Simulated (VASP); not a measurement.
Set up this calculation in VASP 6.6.1, as the native input.

| Item | Value |
| --- | --- |
| Task | single point |
| Functional | PBE |
| Potentials or basis | VASP PAW PBE potentials, release 64 (Si) |
| Cutoff | 520 eV |
| k mesh | 15 × 15 × 1 |
| Occupations | gaussian, width 0.1 eV |
| Spin | no spin polarisation |
| Dipole correction | yes |
| Further INCAR settings | ALGO = Normal; EDIFF = 1e-06; NBANDS = 11 |

The structure of Si lies in POSCAR:

```
Si
1.0
    3.8130000000      0.0000000000      0.0000000000
   -1.9065000000      3.3021548646      0.0000000000
    0.0000000000      0.0000000000     28.0000000000
Si
2
Direct
    0.3333333333      0.6666666667      0.5051071429
    0.6666666667      0.3333333333      0.4948928571
```

These files were run (other wordings do the same):

INCAR

```
ALGO = Normal
DIPOL = 0.5 0.5 0.500
EDIFF = 1E-6
ENCUT = 520
GGA = PE
IDIPOL = 3
ISIF = 2
ISMEAR = 0
LASPH = True
LCHARG = True
LDIPOL = True
LELF = True
LREAL = False
LVACPOTAV = True
LVHAR = True
LWAVE = False
NBANDS = 11
NELM = 60
PREC = Accurate
SIGMA = 0.1
```

KPOINTS

```
k-points
0
Gamma
  15 15 1
```

Potentials or basis: VASP PAW PBE potentials, release 64 (Si).

Run with:

```sh
$ cat potpaw_PBE.64/Si/POTCAR > POTCAR
$ mpirun -np 1 vasp_std > vasp.out
```

Results of the run:

```json
{
  "Largest force": "0.241 eV/Å",
  "Band gap on the k mesh": "zero (filled and empty bands touch)"
}
```

Run time: 91 s on 1 thread of AMD EPYC 9R45 96-Core Processor (Zen 5) (shared host), peak memory 0.39 GiB.
